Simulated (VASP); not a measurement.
Set up this calculation in VASP 6.6.1, as the native input.

```yaml
Task: single point
Functional: PBEsol
Potentials_or_basis: VASP PAW PBE potentials, release 64 (In_d, Sb)
Cutoff: 520 eV
k_mesh: 12 × 12 × 12
Occupations: gaussian, width 0.15 eV
Spin: no spin polarisation
Dipole_correction: no
Further_INCAR_settings: ALGO = Normal; EDIFF = 1e-07; NBANDS = 16
```

The structure of InSb lies in POSCAR:

```
InSb
1.0
    0.0000000000      3.1905135000      3.1419270000
    3.1905135000      0.0000000000      3.1419270000
    3.1905135000      3.1905135000      0.0000000000
In Sb
1 1
Direct
    0.0000000000      0.0000000000      0.0000000000
    0.7500000000      0.7500000000      0.7500000000
```

This cell differs from its parent crystal: strain -0.015 along x and y, -0.030 along z.

The input as run:

INCAR

```
SYSTEM = InSb
PREC = Accurate
ENCUT = 520
EDIFF = 1E-7
ISMEAR = 0
SIGMA = 0.15
LREAL = .False.
LASPH = .True.
NELM = 60
ALGO = Normal
ISIF = 2
LWAVE = .False.
LCHARG = .True.
GGA = PS
LELF = .True.
LVHAR = .True.
NBANDS = 16
```

KPOINTS

```
regular mesh
0
Gamma
  12 12 12
  0 0 0
```

Potentials or basis: VASP PAW PBE potentials, release 64 (In_d, Sb).

The run is started by

```console
$ cat potpaw_PBE.64/In_d/POTCAR potpaw_PBE.64/Sb/POTCAR > POTCAR
$ mpirun -np 1 vasp_std > vasp.out
```

Results of the run:

* Pressure: 4.1 GPa
* Band gap on the k mesh: 0.04 eV

Caveat: the cell differs from its parent crystal (strain -0.015 along x and y, -0.030 along z); the cell stands under pressure; the smearing spreads over this small gap; semilocal functionals underestimate gaps, and a narrow one can read as zero; the PAW data sets were made with another functional, which shifts forces and pressure a little; spin-orbit coupling is left out, which moves the levels of the heavy elements.

Wall time 3.2 min on 1 thread of Intel(R) Xeon(R) Platinum 8375C CPU @ 2.90GHz (Ice Lake) (shared host), peak memory 0.32 GiB.
